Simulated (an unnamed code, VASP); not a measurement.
## Zn2Si3N: VASP beside the unnamed code

```
Zn Si N
1.0
     2.80794    1.62117    3.06318
    -2.80794    1.62117    3.06318
     0.00000   -3.24233    3.06318
Zn Si N
2 3 1
Cartesian
  0.0000 0.0000 5.7606
  0.0000 0.0000 3.4289
  -1.4040 0.8106 1.5316
  1.4040 0.8106 1.5316
  0.0000 -1.6212 1.5316
  0.0000 0.0000 0.0000
```

Change from the starting cell: species swapped into the Tb2Al3Co type (R-3m, No. 166).

Alike in both runs: functional PBE; k mesh 12 × 12 × 12; occupations gaussian, width 0.1 eV; no spin polarisation.

The unnamed code relaxed the structure, and its values are those at the end. VASP's run is a single point on that final structure, the one shown.

|  | VASP | unnamed code |
| --- | --- | --- |
| version | VASP 6.6.1 | unnamed code |
| potentials or method | VASP PAW PBE potentials, release 64 (Zn, Si, N) | scalar-relativistic, plane waves, PAW |
| plane-wave cutoff (eV) | 520 | 420 |
| valence electrons in the cell | 41 | 41 |

```csv
,VASP,unnamed code,unnamed code less VASP
gap on the k mesh at the Fermi level (eV),none,none,-
pressure (GPa),0.2,0.0,-0.16
rms of the force components (eV/Å),0.005,0.000,-0.0047
```

A gap of «none» marks a metal or a gap that the smearing closes.

Cost of the runs:

- unnamed code: 160 s of wall time on 1 thread of an AMD EPYC 7R43 (Zen 3), started by `dft run input.yaml --threads 1 --pin off --max-ram 2560MiB --backend cpu --events-out ev --progress --plain --runs-dir out`.

Each run was timed once on a host shared with other jobs, which can slow it. The unnamed code's time covers its whole relaxation, of 5 steps. The unnamed code was a development build.
